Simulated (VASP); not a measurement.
BeTeS4:

```
CELL_PARAMETERS angstrom
5.95933 0.00000 0.00000
-2.97967 5.16093 0.00000
0.00000 0.00000 4.62221
ATOMIC_POSITIONS crystal
Be 0.33333 0.66667 0.00000
Te 0.00000 0.00000 0.00000
S 0.66667 0.33333 0.00000
S 0.50301 0.00603 0.50000
S 0.99397 0.49699 0.50000
S 0.50301 0.49699 0.50000
```

The cell was generated, and may not be a known phase.

```yaml
Program: VASP 6.6.1
Task: relaxation of cell and atoms
Functional: PBE
Potentials_or_basis: VASP PAW PBE potentials, release 64 (Be, Te, S)
Cutoff: 600 eV
k_mesh: 3 × 3 × 3
Occupations: gaussian, width 0.15 eV
Spin: no spin polarisation
```

At the start: pressure -10.9 GPa; volume 23.69 Å³/atom.

Q: How do energy, volume and symmetry change on relaxing?

A: Over 4 steps the energy falls by 308.6 meV/atom and the volume is 17.05 Å³/atom (-28.0 %); space group P-6m2 (No. 187, to 0.1 Å) before and after.

The path:
```
step  energy change (eV)  largest force (eV/Å)  pressure (GPa)  volume (Å³)
   1              0.0000                0.0387          -10.94       142.16
   2             -1.7081                0.0179           -4.49       111.36
   3             -1.8492                0.0100           -0.59       103.55
   4             -1.8518                0.0185            0.19       102.31
```

Final structure:
```yaml
crystal:
  lattice:
    - [5.41237, 0.00000, 0.00000]
    - [-2.70618, 4.68725, 0.00000]
    - [0.00000, 0.00000, 4.03289]
  atoms:
    - { symbol: Be, position: [0.33333, 0.66667, 0.00000] }
    - { symbol: Te, position: [0.00000, 0.00000, 0.00000] }
    - { symbol: S, position: [0.66667, 0.33333, 0.00000] }
    - { symbol: S, position: [0.50326, 0.00652, 0.50000] }
    - { symbol: S, position: [0.99348, 0.49674, 0.50000] }
    - { symbol: S, position: [0.50326, 0.49674, 0.50000] }
```

Caveat: the k points lie up to 0.52 Å⁻¹ apart in the final cell, too coarse for converged energies and pressures of a metal; the volume moved by over 15 % at a fixed basis, so the end points are rough.

Time and hardware: the PBE cell relaxation behind this (6 atoms in its input) took 1.7 min of wall time on one MPI rank of Intel Xeon (Emerald Rapids). Command: `mpirun -np 1 vasp_std > vasp.out`. The host was shared, so the time is rough.
